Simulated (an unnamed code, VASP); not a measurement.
## SrTiO3 in VASP and in the unnamed code

```
Sr Ti O
1.0
     3.90000    0.00000    0.00000
     0.00000    3.90000    0.00000
     0.00000    0.00000    3.90000
Sr Ti O
1 1 3
Direct
  0.00000 0.00000 0.00000
  0.50000 0.50000 0.50000
  0.50000 0.50000 0.00000
  0.00000 0.50000 0.50000
  0.50000 0.00000 0.50000
```

Alike in both runs: task relaxation of cell and atoms; functional PBE; k mesh 8 × 8 × 8; occupations gaussian, width 0.02 eV; no spin polarisation.

```csv
,VASP,unnamed code
version,VASP 6.6.1,unnamed code
potentials or method,"VASP PAW PBE potentials, release 64 (Sr_sv, Ti_sv, O)","scalar-relativistic, plane waves, PAW"
plane-wave cutoff (eV),600,420
valence electrons in the cell,40,40
```

```csv
,VASP,unnamed code,unnamed code less VASP
"gap on the k mesh at the Fermi level, each at its own relaxed structure (eV)",1.81,1.85,+0.039
relaxed volume (Å³/atom),12.23,12.20,-0.034
relaxed length of the cell vector where the two differ most in proportion (Å),3.940,3.937,-0.0037
```

Time and hardware:

|  | VASP | unnamed code |
| --- | --- | --- |
| wall time | not given | 9.6 s |
| run on | 1 core | 2 threads |
| processor | Intel Xeon 8259CL | AMD EPYC 7R13 (Zen 3) |
| launch command | `mpirun -np 1 vasp_std > vasp.out` | `dft run input.yaml --threads 2 --pin off --max-ram 32768MiB --backend cpu --events-out ev --progress --plain --runs-dir out` |

Each time is that of a single run on a host shared with other jobs, which can slow it. The unnamed code's time covers its whole relaxation, of 6 steps. The unnamed code was a development build. These times show the scale of the cost.
